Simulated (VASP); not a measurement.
# H22C6O5: single point with PBE

System: H22C6O5.

```
C O H
1.0
     7.14657    0.00000    0.00000
     0.00000    7.14657    0.00000
     0.00000    0.00000    7.14657
C O H
6 5 22
Cartesian
  6.9064 6.2176 2.0607
  6.4500 5.8359 0.6804
  6.8249 1.8545 4.5061
  2.1054 3.1074 1.0162
  5.1308 2.1047 1.2964
  2.7892 4.9273 4.5140
  5.0315 5.8827 0.5958
  7.5990 0.8584 5.2034
  1.4330 2.7326 -0.1842
  4.2360 1.0516 1.6566
  4.1516 5.4191 5.0168
  4.7541 5.7407 -0.3301
  6.8354 6.6123 -0.0340
  6.8979 4.8484 0.3639
  7.9369 6.4335 1.9803
  6.3872 7.1396 2.4984
  6.8186 5.3555 2.7541
  6.2971 1.2776 3.7311
  8.2513 1.3209 5.7359
  6.1303 2.3757 5.0952
  7.3785 2.7486 4.0891
  2.7456 2.2799 1.2180
  0.5002 2.8178 -0.0096
  2.6813 4.0379 0.8891
  1.3612 3.1890 1.8514
  5.2852 2.0823 0.1900
  4.7347 0.1893 1.2503
  4.6974 3.0299 1.5462
  6.1185 2.1999 1.7461
  2.7358 3.8482 4.5446
  4.3099 6.0114 4.2670
  1.9850 5.2667 5.2370
  2.4541 5.2534 3.5580
```

```
Program             : VASP 6.6.1
Task                : single point
Functional          : PBE
Potentials or basis : VASP PAW PBE potentials, release 64 (C, O, H)
Cutoff              : 520 eV
k mesh              : 1 × 1 × 1
Occupations         : fermi-dirac, width 0.02 eV
Spin                : no spin polarisation
```

- Pressure: 0.8 GPa
- Largest force: 3.139 eV/Å
- Band gap on the k mesh: 4.67 eV

Forces in eV/Å, atoms in the order of the input:
```
C   -1.300 -0.169  0.981
C    0.943  0.730 -1.127
C    1.260 -0.471 -1.103
C   -0.765  0.292  0.634
C   -0.040 -0.485 -1.457
C   -0.264  0.064  3.127
O   -0.407 -0.490  0.515
O   -0.663  0.200 -0.797
O    0.198  0.116 -0.764
O    2.396 -1.590 -0.457
O   -2.211 -0.618 -1.463
H   -0.224  0.021 -0.466
H    0.034 -0.565  0.184
H   -0.521  0.552  0.232
H    1.505  0.433  0.108
H    0.551 -1.287 -0.666
H   -0.207  0.424  0.039
H    0.008  0.573  0.036
H    0.647  0.473  0.686
H   -1.594  0.383  1.480
H    0.299 -1.104 -0.169
H    0.700 -0.492  0.580
H   -0.979  0.080 -0.073
H   -0.182  0.053  0.003
H    0.585  0.181 -0.370
H   -0.017  0.198  0.271
H   -1.882  1.280  0.750
H   -0.964  1.456  0.219
H    0.475 -0.869  0.565
H    0.455 -0.568  0.014
H    0.865  0.532  0.134
H    0.830 -0.074 -0.475
H    0.468  0.743 -1.173
```

Stress tensor (GPa, compression positive):
```
 1.78 -0.51  0.54
-0.51 -0.55 -0.61
 0.54 -0.61  1.19
```

Levels at points of the mesh, in eV from the valence-band top:
```
           k point  band 36  band 37  band 38  band 39  band 40  band 41
(0.00, 0.00, 0.00)    -0.40    -0.26     0.00     4.67     5.43     6.13
```

It took 66 s on 1 thread of Intel Xeon 8481C (shared host), peak memory 0.36 GiB.

Caveat: the k points lie up to 0.88 Å⁻¹ apart.
